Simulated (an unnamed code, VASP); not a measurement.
As in VASP and in the unnamed code

INCAR

```
SYSTEM = As
PREC = Accurate
ENCUT = 520
EDIFF = 1E-7
ISMEAR = -1
SIGMA = 0.1
LREAL = .False.
LASPH = .True.
NELM = 100
ALGO = Normal
ISIF = 2
LWAVE = .False.
LCHARG = .False.
NBANDS = 8
```

File KPOINTS:

```
regular mesh
0
Gamma
  13 13 13
  0 0 0
```

Contents of POSCAR:

```
As
1.0
    2.5634898840      0.0000000000      0.0000000000
    0.0000000000      2.5634898840      0.0000000000
    0.0000000000      0.0000000000      2.5634898840
As
1
Direct
    0.0000000000      0.0000000000      0.0000000000
```

Input for the unnamed code:

```yaml
crystal:
  lattice:
    - [2.563489884, 0.0, 0.0]
    - [0.0, 2.563489884, 0.0]
    - [0.0, 0.0, 2.563489884]
  atoms:
    - { symbol: As, position: [0.0, 0.0, 0.0] }
hamiltonian:
  xc: lda
  pseudopotentials:
    kind: paw
    paw:
      As: "pseudopotentials/As.paw"
basis:
  ecutwfc: 420
  fft_grid_basis: typed
kpoints:
  mp_grid: { grid: [13, 13, 13], shift: [0, 0, 0] }
magnetization:
  spin_polarized: false
scf:
  occupations: { method: fermi_dirac, width: 0.1 }
  lower_state_search: "off"
output:
  stress: true
  write_density: true
  write_potential: true
  elf: true
  volumetric_format: npy
```

Alike in both runs: task single point; functional LDA; k mesh 13 × 13 × 13; occupations fermi-dirac, width 0.1 eV; no spin polarisation.

```csv
,VASP,unnamed code
version,VASP 6.6.1,unnamed code
potentials or method,"VASP PAW LDA potentials, release 64 (As), cutoff 520 eV","plane waves (420 eV) with PAW, scalar-relativistic"
valence electrons in the cell,5,15
```

|  | VASP | unnamed code | unnamed code less VASP |
| --- | --- | --- | --- |
| pressure (GPa) | 16.7 | 15.9 | -0.83 |

LDA's correlation is that of Perdew and Zunger in VASP and of Perdew and Wang (1992) in the unnamed code. VASP's potentials hold 5 valence electrons a cell and the unnamed code's 15, so a difference there can come from the potentials and not from the codes.
